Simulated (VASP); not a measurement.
Set up this calculation in VASP 6.6.1, as the native input.

```
Task                   : single point
Functional             : PBE
Potentials or basis    : VASP PAW PBE potentials, release 64 (Mg, O, S)
Cutoff                 : 520 eV
k mesh                 : 5 × 5 × 1
Occupations            : gaussian, width 0.05 eV
Spin                   : no spin polarisation
Dipole correction      : yes
Further INCAR settings : ALGO = Normal; EDIFF = 1e-06; NBANDS = 19; NELMDL = -8
```

The structure of Mg2SO2 (Periclase) lies in POSCAR:

```
Mg2SO2
1.0
    2.9818692963      0.0000000000      0.0000000000
    1.4909346481      2.5823745613      0.0000000000
    0.0000000000      0.0000000000     18.6520291278
Mg O S
2 2 1
Direct
    0.0000000000      0.0000000000      0.3377648596
    0.3333333333      0.3333333333      0.4682968285
    0.6666666667      0.6666666667      0.4030308440
    1.0000000000      1.0000000000      0.5335628129
    1.0000000000      1.0000000000      0.6622351404
```

One way to write it, as run:

INCAR

```
SYSTEM = Mg2SO2
PREC = Accurate
ENCUT = 520
EDIFF = 1E-6
ISMEAR = 0
SIGMA = 0.05
LREAL = .False.
LASPH = .True.
NELM = 120
ALGO = Normal
ISIF = 2
LWAVE = .False.
LCHARG = .True.
LDIPOL = .True.
IDIPOL = 3
DIPOL = 0.5 0.5 0.481
GGA = PE
LELF = .True.
LVHAR = .True.
LVACPOTAV = .True.
NBANDS = 19
GGA_COMPAT = .False.
NELMDL = -8
```

KPOINTS

```
regular mesh
0
Gamma
  5 5 1
  0 0 0
```

Potentials or basis: VASP PAW PBE potentials, release 64 (Mg, O, S).

The run is started by

```console
$ cat potpaw_PBE.64/Mg/POTCAR potpaw_PBE.64/O/POTCAR potpaw_PBE.64/S/POTCAR > POTCAR
$ mpirun -np 1 vasp_std > vasp.out
```

It gave:

* Largest force: 3.435 eV/Å
* Band gap on the k mesh: zero (band 11 reaches -0.57 eV, above the bottom of band 12 at -1.03 eV)

Caveat: the k points lie up to 0.49 Å⁻¹ apart.

Wall time 22 s on 1 thread of Intel(R) Xeon(R) 6975P-C (Granite Rapids) (shared host), peak memory 0.26 GiB.
